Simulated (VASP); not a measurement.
A run of VASP 6.6.1:

INCAR

```
SYSTEM = KNbO3
AGGAC    = 1.0          
AGGAX    = 1.0          
ALDAC    = 0.0          
ALDAX    = 1.0          
ALGO     = Normal         ! electronic algorithm
EDIFF    = 1E-6           ! SCF threshold, eV
ENCUT    = 600            ! plane-wave cutoff, eV
GGA      = B5             ! functional
GGA_COMPAT= .False.      
ISIF     = 2              ! what is computed and relaxed
ISMEAR   = 0              ! smearing method
LASPH    = .True.         ! aspherical terms in the spheres
LCHARG   = .False.        ! write CHGCAR
LREAL    = .False.        ! projectors in reciprocal space
LWAVE    = .False.        ! write WAVECAR
NBANDS   = 28             ! bands
NELM     = 120            ! most SCF steps
PREC     = Accurate       ! precision mode
SIGMA    = 0.01           ! smearing width, eV
```

Contents of KPOINTS:

```
k-points
0
Gamma
  6 6 6
  0 0 0
```

POSCAR

```
KNbO3
1.0
    3.9960000000      0.0000000000      0.0000000000
    0.0000000000      3.9960000000      0.0000000000
    0.0000000000      0.0000000000      4.0630000000
K Nb O
1 1 3
Direct
    0.0000000000      0.0000000000      0.0180000000
    0.5000000000      0.5000000000      0.5000000000
    0.5000000000      0.5000000000      0.0440000000
    0.5000000000      0.0000000000      0.5400000000
    0.0000000000      0.5000000000      0.5400000000
```

Potentials or basis: VASP PAW PBE potentials, release 64 (K_sv, Nb_sv, O).

Command:

```bash
$ cat potpaw_PBE.64/K_sv/POTCAR potpaw_PBE.64/Nb_sv/POTCAR potpaw_PBE.64/O/POTCAR > POTCAR
$ mpirun -np 1 vasp_std > vasp.out
```

Hardware: 1 thread of Intel(R) Xeon(R) 6975P-C (Granite Rapids) (shared host).

Question: Estimate the wall time of this run.

Answer: Wall time 39 s on 1 thread of Intel(R) Xeon(R) 6975P-C (Granite Rapids), with other jobs on the host, peak memory 0.23 GiB. Counts: scf iterations 15, k points 40.
